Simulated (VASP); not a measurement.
# HgTe (Cmcm) in VASP: single point with PBEsol

Aim: the single point of HgTe with PBEsol.

Program: VASP 6.6.1. These are calculated values, not measurements. Logs are shortened: lines on timing, memory, paths and dates and some standing lists are left out, and cuts for length are marked.

## (1) The cell of the first run

Symmetry: Cmcm, No. 63, orthorhombic system. The conventional cell has a = 5.985 Å, b = 6.934 Å, c = 5.798 Å, α = 90.00°, β = 90.00°, γ = 90.00°. Within 4.0 Å of Hg (site symmetry m2m) lie 6 Te at 3.02 to 3.87 Å and 2 Hg at 3.63 Å. Within 4.0 Å of Te (site symmetry m2m) lie 6 Hg at 3.02 to 3.87 Å.

## (2) Single point, PBEsol

INCAR reads:

```
SYSTEM = HgTe
  PREC = Accurate
  ENCUT = 500
  EDIFF = 1E-6
  ISMEAR = -1
  SIGMA = 0.1
  LREAL = .FALSE.
  LASPH = .TRUE.
  NELM = 120
  ALGO = Normal
  ISIF = 2
  LWAVE = .FALSE.
  LCHARG = .FALSE.
  GGA = PS
  NBANDS = 26
  GGA_COMPAT = .FALSE.
```

KPOINTS reads:

```
regular mesh
0
G
  4 4 2
  0 0 0
```

POSCAR reads:

```
HgTe
1.0
    2.9925200000     -3.4669300000      0.0000000000
    2.9925200000      3.4669300000      0.0000000000
    0.0000000000      0.0000000000      5.7981600000
Hg Te
2 2
Direct
    0.3430500000      0.6569500000      0.7500000000
    0.6569500000      0.3430500000      0.2500000000
    0.7848100000      0.2151900000      0.7500000000
    0.2151900000      0.7848100000      0.2500000000
```

Potentials or basis: VASP PAW PBE potentials, release 64 (Hg, Te).

The run is started by

```console
$ cat potpaw_PBE.64/Hg/POTCAR potpaw_PBE.64/Te/POTCAR > POTCAR
$ mpirun -np 1 vasp_std > vasp.out
```

OUTCAR:

```text
SYSTEM = HgTe
   PREC = Accurate
   ENCUT = 500
   EDIFF = 1E-6
   ISMEAR = -1
   LREAL = .FALSE.
   LASPH = .TRUE.
   NELM = 120
   ISIF = 2
   GGA = PS

 ion  position               nearest neighbor table
   1  0.343  0.657  0.750-   3 3.02   3 3.02   4 3.03   4 3.03   3 3.06   2 3.63   2 3.63
   2  0.657  0.343  0.250-   4 3.02   4 3.02   3 3.03   3 3.03   4 3.06   1 3.63   1 3.63
   3  0.785  0.215  0.750-   1 3.02   1 3.02   2 3.03   2 3.03   1 3.06
   4  0.215  0.785  0.250-   2 3.02   2 3.02   1 3.03   1 3.03   2 3.06

  LATTYP: Found a base centered orthorhombic cell.
 ALAT       =     5.9850400000
 B/A-ratio  =     1.1585319396
 C/A-ratio  =     0.9687754802

  Lattice vectors:

 A1 = (   2.9925200000,  -3.4669300000,   0.0000000000)
 A2 = (   2.9925200000,   3.4669300000,   0.0000000000)
 A3 = (   0.0000000000,   0.0000000000,   5.7981600000)

Analysis of symmetry for initial positions (statically):
=====================================================================
 Subroutine PRICEL returns:
 Original cell was already a primitive cell.

 Routine SETGRP: Setting up the symmetry group for a
 base centered orthorhombic supercell.

 Subroutine GETGRP returns: Found  8 space group operations
 (whereof  4 operations were pure point group operations)
 out of a pool of  8 trial point group operations.

The static configuration has the point symmetry C_2h.
 The point group associated with its full space group is D_2h.

Analysis of symmetry for dynamics (positions and initial velocities):
=====================================================================
 Subroutine PRICEL returns:
 Original cell was already a primitive cell.

 Routine SETGRP: Setting up the symmetry group for a
 base centered orthorhombic supercell.

 Subroutine GETGRP returns: Found  8 space group operations
 (whereof  4 operations were pure point group operations)
 out of a pool of  8 trial point group operations.

The dynamic configuration has the point symmetry C_2h.
 The point group associated with its full space group is D_2h.

 Subroutine INISYM returns: Found  8 space group operations
 (whereof  4 operations are pure point group operations),
 and found     1 'primitive' translations

----------------------------------------------------------------------------------------

                                     Primitive cell

  volume of cell :     120.3102

  direct lattice vectors                    reciprocal lattice vectors
     2.992520000 -3.466930000  0.000000000     0.167083261 -0.144219814  0.000000000
[... 80 lines left out ...]
   LREAL  =      F    real-space projection
   EDIFFG = 0.1E-04   stopping-criterion for IOM
   NSW    =      0    number of steps for IOM
   IBRION =     -1    ionic relax: 0-MD 1-quasi-New 2-CG
   NFREE  =      0    steps in history (QN), initial steepest desc. (CG)
   ISIF   =      2    stress and relaxation
   ISYM   =      2    0-nonsym 1-usesym 2-fastsym
   POTIM  = 0.5000    time-step for ionic-motion
   TEBEG  =    0.0;   TEEND  =   0.0 temperature during run
   PSTRESS=    0.0 pullay stress
   NELECT =      36.0000    total number of electrons
   NUPDOWN=      -1.0000    fix difference up-down
   EMIN   =  10.00;   EMAX   =-10.00  energy-range for DOS
   EFERMI =   0.00;   METHOD = LEGACY
   ISMEAR =    -1;   SIGMA  =   0.10  broadening in eV -4-tet -1-fermi 0-gaus
   EFERMI_NEDOS =   21; number of points for ismear=-14 and -15
   IALGO  =     38    algorithm
   IMIX   =      4    mixing-type and parameters
     AMIX     =   0.40;   BMIX     =  1.00
     AMIX_MAG =   1.60;   BMIX_MAG =  1.00
  volume/ion in A,a.u.               =      30.08       202.97
  Fermi-wavevector in a.u.,A,eV,Ry     =   1.094985  2.069222 16.313283  1.198992
  Thomas-Fermi vector in A             =   2.231300
   LORBIT       =      0    0 simple, 1 ext, 2 COOP (PROOUT), +10 PAW based schemes
   GGA     = PS    functional components
   LHFCALC =     F    Hartree Fock is set to
   AEXX    =    0.0000 exact exchange contribution
   IVDW    =     0    specifies the selected vdW correction
   LEPSILON=     F    determine dielectric tensor
   LRPA    =     F    only Hartree local field effects (RPA)
 non-spin polarized calculation
  energy-cutoff  :      500.00
  volume of cell :      120.31
 maximum number of plane-waves:      3079
 NGX is ok and might be reduce to    36

 number of electron      35.9999993 magnetization

 Free energy of the ion-electron system (eV)
  ---------------------------------------------------
  ext. energy  EPLUGINS =         0.00000000
  ---------------------------------------------------
  free energy    TOTEN  =        -8.50649134 eV

  energy without entropy =       -8.45868662  energy(sigma->0) =       -8.48258898

 E-fermi :   3.6669     XC(G=0):  -9.7527

 val. band max:        3.5899130494   @ k =   0.0000   0.0000   0.0000
 cond. band min:       3.7519931260   @ k =   0.5000   0.2500   0.0000
 fundamental gap:      0.1620800765
 Fermi energy:         3.6669326481

 k-point     1 :       0.0000    0.0000    0.0000
  band No.  band energies     occupation
      1      -8.1606      2.00000
      2      -7.0565      2.00000
      3      -3.0575      2.00000
      4      -2.9447      2.00000
      5      -2.9223      2.00000
      6      -2.8729      2.00000
[... 395 lines left out ...]
     25      10.8507      0.00000
     26      10.8507      0.00000

------------------------ aborting loop because EDIFF is reached ----------------------------------------

  FORCE on cell =-STRESS in cart. coord.  units (eV):
  Direction    XX          YY          ZZ          XY          YZ          ZX
  --------------------------------------------------------------------------------------
  -------------------------------------------------------------------------------------
  Total       -1.8493123     -1.4088195     -4.6691638      0.0000000      0.0000000      0.0000000
  in kB      -24.6273979    -18.7613297    -62.1795197      0.0000000      0.0000000      0.0000000
  external PRESSURE =     -35.1894157 kB  Pullay stress =       0.0000000 kB

 VOLUME and BASIS-vectors are now :
 -----------------------------------------------------------------------------
  energy-cutoff  :      500.00
  volume of cell :      120.31
      direct lattice vectors                 reciprocal lattice vectors
     2.992520000 -3.466930000  0.000000000     0.167083261 -0.144219814  0.000000000
     2.992520000  3.466930000  0.000000000     0.167083261  0.144219814  0.000000000
     0.000000000  0.000000000  5.798160000     0.000000000  0.000000000  0.172468507

 POSITION                                       TOTAL-FORCE (eV/Angst)
 -----------------------------------------------------------------------------------
      2.99252      1.08827      4.34862         0.000000      0.210504      0.000000
      2.99252     -1.08827      1.44954         0.000000     -0.210504     -0.000000
      2.99252     -1.97483      4.34862         0.000000      0.252263     -0.000000
      2.99252      1.97483      1.44954         0.000000     -0.252263      0.000000
 -----------------------------------------------------------------------------------
    total drift:                                0.000000      0.000000     -0.000000

  FREE ENERGIE OF THE ION-ELECTRON SYSTEM (eV)
  ---------------------------------------------------
  free  energy   TOTEN  =        -8.5064913400 eV

  energy  without entropy=       -8.4586866241  energy(sigma->0) =       -8.48258898
```

OSZICAR:

```text
N       E                     dE             d eps       ncg     rms          rms(c)
DAV:   1     0.229249016105E+03    0.22925E+03   -0.15425E+04   728   0.118E+03
DAV:   2     0.284142370754E+01   -0.22641E+03   -0.21746E+03   782   0.280E+02
DAV:   3    -0.875734301242E+01   -0.11599E+02   -0.11475E+02   864   0.631E+01
DAV:   4    -0.889356372644E+01   -0.13622E+00   -0.13611E+00   856   0.610E+00
DAV:   5    -0.889585453991E+01   -0.22908E-02   -0.22908E-02   834   0.742E-01    0.976E+00
DAV:   6    -0.851635382355E+01    0.37950E+00   -0.97089E-01   798   0.984E+00    0.753E+00
DAV:   7    -0.851039592205E+01    0.59579E-02   -0.19978E-01   744   0.232E+00    0.264E+00
DAV:   8    -0.850685087091E+01    0.35451E-02   -0.21615E-02   748   0.137E+00    0.485E-01
DAV:   9    -0.850648332145E+01    0.36755E-03   -0.29912E-03   786   0.490E-01    0.630E-02
DAV:  10    -0.850648412380E+01   -0.80234E-06   -0.18985E-04   774   0.135E-01    0.444E-02
DAV:  11    -0.850649813557E+01   -0.14012E-04   -0.69014E-05   768   0.666E-02    0.331E-02
DAV:  12    -0.850649121606E+01    0.69195E-05   -0.28096E-05   752   0.521E-02    0.158E-02
DAV:  13    -0.850649133999E+01   -0.12393E-06   -0.33797E-06   674   0.837E-03
   1 F= -.85064913E+01 E0= -.84825890E+01  d E =-.478047E-01
```

stdout:

```text
POSCAR found type information on POSCAR HgTe
 POSCAR found :  2 types and       4 ions
 scaLAPACK will be used
 -----------------------------------------------------------------------------
|                                                                             |
|                                                                             |
|     You enforced a specific xc type in the INCAR file but a different       |
|     I HOPE YOU KNOW WHAT YOU ARE DOING!                                     |
|                                                                             |
 -----------------------------------------------------------------------------

 LDA part: xc-table for (Slater+PW92), standard interpolation
 POSCAR, INCAR and KPOINTS ok, starting setup
 FFT: planning ... GRIDC
 FFT: planning ... GRID_SOFT
 FFT: planning ... GRID
 WAVECAR not read
 entering main loop
```

Run time: 36 s. Hardware: 1 thread of Intel Xeon 8481C, shared host; peak memory 0.24 GiB.

What came out:

- Free energy: -8.5065 eV
- Pressure: -3.5 GPa
- Largest force: 0.252 eV/Å
- Band gap on the k mesh: zero (bands 18 and 19 overlap by 2.07 eV)

Forces on the atoms (eV/Å):
```
Hg   0.000  0.211  0.000
Hg   0.000 -0.211  0.000
Te   0.000  0.252  0.000
Te   0.000 -0.252  0.000
```

Stress tensor (GPa, compression positive):
```
-2.46  0.00  0.00
 0.00 -1.88  0.00
 0.00  0.00 -6.22
```

Levels at points of the mesh, in eV from the Fermi level:
| k point | band 15 | band 16 | band 17 | band 18 | band 19 | band 20 | band 21 | band 22 |
| --- | --- | --- | --- | --- | --- | --- | --- | --- |
| (0.00, 0.00, 0.00) | -2.57 | -2.48 | -0.98 | -0.42 | -0.34 | -0.08 | 4.10 | 5.18 |
| (0.50, 0.00, 0.00) | -2.35 | -1.86 | -0.80 | -0.49 | 1.46 | 2.50 | 2.94 | 4.48 |
| (0.50, 0.50, 0.00) | -2.02 | -1.89 | -1.73 | -1.72 | -1.70 | -1.38 | 3.28 | 5.27 |
| (0.00, 0.00, 0.50) | -1.78 | -1.78 | -1.21 | -1.21 | 1.46 | 1.46 | 4.83 | 4.83 |
| (0.50, 0.00, 0.50) | -0.85 | -0.85 | 0.26 | 0.26 | 1.94 | 1.94 | 3.79 | 3.79 |
| (0.50, 0.50, 0.50) | -3.07 | -3.07 | -2.90 | -2.90 | 2.10 | 2.10 | 5.60 | 5.60 |

Caveat: the k points lie up to 0.54 Å⁻¹ apart, too coarse for converged energies and pressures of a metal; the PAW data sets were made with another functional, which shifts forces and pressure a little; spin-orbit coupling is left out, which moves the levels of the heavy elements.

The gap in the log of VASP goes by the Fermi energy; the results here count the filled bands.